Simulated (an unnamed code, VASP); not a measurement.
## Two plane-wave programs on Re

The input INCAR:

```
PREC     = Accurate       # precision mode
ENCUT    = 520            # plane-wave cutoff, eV
EDIFF    = 1E-6           # SCF threshold, eV
ISMEAR   = 0              # smearing method
SIGMA    = 0.15           # smearing width, eV
LREAL    = F              # projectors in reciprocal space
LASPH    = T              # aspherical terms in the spheres
NELM     = 100            # most SCF steps
ALGO     = Fast           # electronic algorithm
ISIF     = 2              # what is computed and relaxed
LWAVE    = F              # write WAVECAR
LCHARG   = F              # write CHGCAR
GGA      = PE             # functional
NBANDS   = 14             # bands
```

The input KPOINTS:

```
regular mesh
0
Gamma
  18 18 10
```

POSCAR

```
Re
1.0
    2.8489119573      0.0000000000      0.0000000000
   -1.4244559786      2.4672301281      0.0000000000
    0.0000000000      0.0000000000      4.4842238099
Re
2
Direct
    0.3333333333      0.6666666667      0.2174860118
    0.6666666667      0.3333333333      0.7825139882
```

Input for the unnamed code:

```yaml
crystal:
  lattice:
    - [2.8489119573, 0.0, 0.0]
    - [-1.4244559786, 2.4672301281, 0.0]
    - [0.0, 0.0, 4.4842238099]
  atoms:
    - { symbol: Re, position: [0.3333333333, 0.6666666667, 0.2174860118] }
    - { symbol: Re, position: [0.6666666667, 0.3333333333, 0.7825139882] }
basis:
  ecutwfc: 420
kpoints:
  mp_grid: { grid: [18, 18, 10] }
hamiltonian:
  xc: pbe
scf:
  occupations: { method: gaussian, width: 0.15 }
output:
  forces: true
  stress: true
  eigenvalues: true
```

Change from the starting cell: mode 4 frozen in at -0.146 Å, equal normal strain along x and y +0.0267.

Alike in both runs: task single point; functional PBE; k mesh 18 × 18 × 10; occupations gaussian, width 0.15 eV; no spin polarisation.

|  | VASP | unnamed code |
| --- | --- | --- |
| version | VASP 6.6.1 | unnamed code |
| potentials or method | VASP PAW PBE potentials, release 64 (Re) | scalar-relativistic, plane waves, PAW |
| plane-wave cutoff (eV) | 520 | 420 |
| valence electrons in the cell | 14 | 30 |

The unnamed code gave:

* gap on the k mesh at the Fermi level (eV): none
* pressure (GPa): -4.5
* traceless stress, the component that is largest in VASP (GPa): 11.06
* rms of the force components (eV/Å): 1.582

Q: Which values does VASP return?

A: gap on the k mesh at the Fermi level (eV): none; pressure (GPa): -5.3; traceless stress, the component that is largest in VASP (GPa): 10.69; rms of the force components (eV/Å): 1.507.

Atom by atom the forces differ by 0.075 eV/Å (rms over components). A gap of «none» marks a metal or a gap that the smearing closes. With one functional, cell and mesh, what is left measures potentials, basis and numerics. VASP's potentials hold 14 valence electrons a cell and the unnamed code's 30, so a difference there can come from the potentials and not from the codes.

Neither program's run includes spin-orbit coupling.

Time and hardware:

- unnamed code: 8.9 s of wall time on 1 thread of an Arm Neoverse V1, started by `dft run input.yaml --threads 1 --pin off --max-ram 2048MiB --backend cpu --events-out ev --progress --plain --runs-dir out`.

Each run was timed once on a shared host, so it is rough. A run may also have computed things that aren't shown. The unnamed code was a development build. These times show the scale of the cost.
